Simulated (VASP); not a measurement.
NaTi4Pd:

```
Na Ti Pd
1.0
     0.00000    3.50996    3.50996
     3.50996    0.00000    3.50996
     3.50996    3.50996    0.00000
Na Ti Pd
1 4 1
Direct
  0.50000 0.50000 0.50000
  0.87617 0.37148 0.87617
  0.87617 0.87617 0.37148
  0.87617 0.87617 0.87617
  0.37148 0.87617 0.87617
  0.25000 0.25000 0.25000
```

The cell was generated, and may not be a known phase.

```yaml
Program: VASP 6.6.1
Task: relaxation of cell and atoms
Functional: PBE
Potentials_or_basis: VASP PAW PBE potentials, release 64 (Na_pv, Ti_sv, Pd)
Cutoff: 600 eV
k_mesh: 4 × 4 × 4
Occupations: gaussian, width 0.1 eV
Spin: no spin polarisation
```

At the start: pressure 26.0 GPa; volume 14.41 Å³/atom.

Task: How do energy, volume and symmetry change on relaxing?

Result: Over 3 steps the energy falls by 245.5 meV/atom and the volume is 18.00 Å³/atom (+24.9 %); space group F-43m (No. 216, to 0.1 Å) before and after.

The path:
```csv
step,energy change (eV),largest force (eV/Å),pressure (GPa),volume (Å³)
1,0.0000,0.2411,26.00,86.48
2,-1.2509,0.0036,-6.03,119.18
3,-1.4733,0.0215,0.15,108.00
```

Final structure:
```xyz
6
Lattice="0.0000 3.7798 3.7798 3.7798 0.0000 3.7798 3.7798 3.7798 0.0000" Properties=species:S:1:pos:R:3 pbc="T T T"
Na    3.7798    3.7798    3.7798
Ti    4.7107    6.6286    4.7107
Ti    4.7107    4.7107    6.6286
Ti    6.6286    6.6286    6.6286
Ti    6.6286    4.7107    4.7107
Pd    1.8899    1.8899    1.8899
```

Caveat: the k points lie up to 0.36 Å⁻¹ apart in the final cell, too coarse for converged energies and pressures of a metal; the volume moved by over 15 % at a fixed basis, so the end points are rough.

Time and hardware: the PBE cell relaxation behind this (6 atoms in its input) took 3.4 min on one MPI rank of Intel Xeon Platinum 8259CL (Skylake/Cascade Lake). The command was `mpirun -np 1 vasp_std > vasp.out`. The host was shared with other jobs, which can slow a run.
